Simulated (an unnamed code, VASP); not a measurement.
## Two plane-wave programs on TiCo3

```
Ti Co
1.0
     3.52803    0.00000    0.00000
     0.00000    3.52803    0.00000
     0.00000    0.00000    3.52803
Ti Co
1 3
Cartesian
  0.0000 0.0000 0.0000
  0.0000 1.7640 1.7640
  1.7640 0.0000 1.7640
  1.7640 1.7640 0.0000
```

Alike in both runs: functional PBEsol; k mesh 12 × 12 × 12; occupations gaussian, width 0.1 eV; collinear spin.

The unnamed code relaxed the structure, and its values are those at the end. VASP's run is a single point on that final structure, the one shown.

```csv
,VASP,unnamed code
version,VASP 6.6.1,unnamed code
potentials or method,"VASP PAW PBE potentials, release 64 (Ti_sv, Co)","scalar-relativistic, plane waves, PAW"
plane-wave cutoff (eV),600,520
valence electrons in the cell,39,63
```

```csv
,VASP,unnamed code,unnamed code less VASP
gap on the k mesh at the Fermi level (eV),none,none,-
pressure (GPa),-0.7,0.0,+0.70
net moment per atom (μB),0.17,0.17,+0.002
size of the moment on the site where the two differ most (μB),0.26,0.27,+0.009
```

VASP's potentials were made for PBE, not for PBEsol. Site moments also hang on the region over which each program counts them. A gap of «none» marks a metal or a gap that the smearing closes. The functional is the same, so the differences come from potentials, cutoffs and numerics. VASP's potentials hold 39 valence electrons a cell and the unnamed code's 63, so a difference there can come from the potentials and not from the codes.

How long it took:

- unnamed code: 111 s of wall time on 4 threads of an Arm Neoverse V2, started by `dft run input.yaml --threads 4 --pin off --max-ram 8192MiB --backend cpu --events-out ev --progress --plain --runs-dir out`.

Each time is that of a single run on a shared host, so it is rough. The unnamed code's time covers its whole relaxation, of 5 steps. The unnamed code was a development build. These times show the scale of the cost.
